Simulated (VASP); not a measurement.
Runs of VASP 6.6.1 on InP (rocksalt type). The structure is that of space group Fm-3m (No. 225), or close to it. The cells are those of the table. 

```tsv
cell	gap on the mesh (eV)	pressure (GPa)
a = 3.301 Å, angles 60.0°, 2 atoms	none	(a)
a = 3.556 Å, angles 60.0°, 2 atoms	none	33.9
a = 3.752 Å, angles 60.0°, 2 atoms	none	6.5
a = 3.670 Å, angles 60.0°, 2 atoms	none	(b)
a = 3.138 Å, angles 60.0°, 2 atoms	none	209.1
```

Alike in all rows: task single point; level LDA; potentials or basis VASP PAW LDA potentials, release 64 (In_d, P); no spin polarisation; k mesh 14 × 14 × 14; cutoff (eV) 500; smearing fermi-dirac 0.05 eV.

Estimate the missing entries.

(a) 111.9; (b) 15.6.

Caveats: the cell stands under pressure; spin-orbit coupling is left out, which moves the levels of the heavy elements.

A k mesh can miss the band edges, and the runs leave out spin-orbit coupling on In.

A gap of «none» marks levels without a gap at the run's occupations.

Timing: 5 timed runs behind this (LDA single point; inputs of 2 atoms) took 21 to 31 s of wall time each (median 25 s), on one MPI rank of AMD EPYC 9R45 (Zen 5). Launch command: `mpirun -np 1 vasp_std > vasp.out`. The hosts were shared, so the times are rough.
